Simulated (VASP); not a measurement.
BaTiO3, 5 atoms in the cell. Symmetry: R3m, No. 160, trigonal system. The conventional cell has a = 5.680 Å, b = 5.680 Å, c = 6.994 Å, α = 90.00°, β = 90.00°, γ = 120.00°. Within 3.7 Å of Ba (site symmetry 3m) lie 12 O at 2.79 to 2.91 Å and 8 Ti at 3.42 to 3.58 Å. Ti (site symmetry 3m) has 6 O at 1.89 to 2.14 Å within 2.5 Å. Within 2.5 Å of O (site symmetry m) lie 2 Ti at 1.89 to 2.14 Å.  This cell differs from its parent crystal: atoms moved along the polar distortion.

* Program: VASP 6.6.1
* Task: single point
* Functional: r2SCAN
* Potentials or basis: VASP PAW PBE potentials, release 64 (Ba_sv, Ti_sv, O)
* Cutoff: 660 eV
* k mesh: 9 × 9 × 9
* Occupations: gaussian, width 0.01 eV
* Spin: no spin polarisation
* Dipole correction: no
* Further INCAR settings: ALGO = Normal; EDIFF = 1e-06; NBANDS = 28

Potentials or basis: VASP PAW PBE potentials, release 64 (Ba_sv, Ti_sv, O).

The run is started by

```sh
$ cat potpaw_PBE.64/Ba_sv/POTCAR potpaw_PBE.64/Ti_sv/POTCAR potpaw_PBE.64/O/POTCAR > POTCAR
$ cp INCAR.step1 INCAR
$ mpirun -np 1 vasp_std > vasp.out
$ cp INCAR.step2 INCAR
$ mpirun -np 1 vasp_std > vasp.out
```

Hardware: 1 thread of Oxide Virtual Turin-like Processor, with other jobs on the host.

Q: Estimate the wall time of this run.

A: Run time: 26 min on 1 thread of Oxide Virtual Turin-like Processor, with other jobs on the host, peak memory 0.34 GiB. Counts: k points 85.
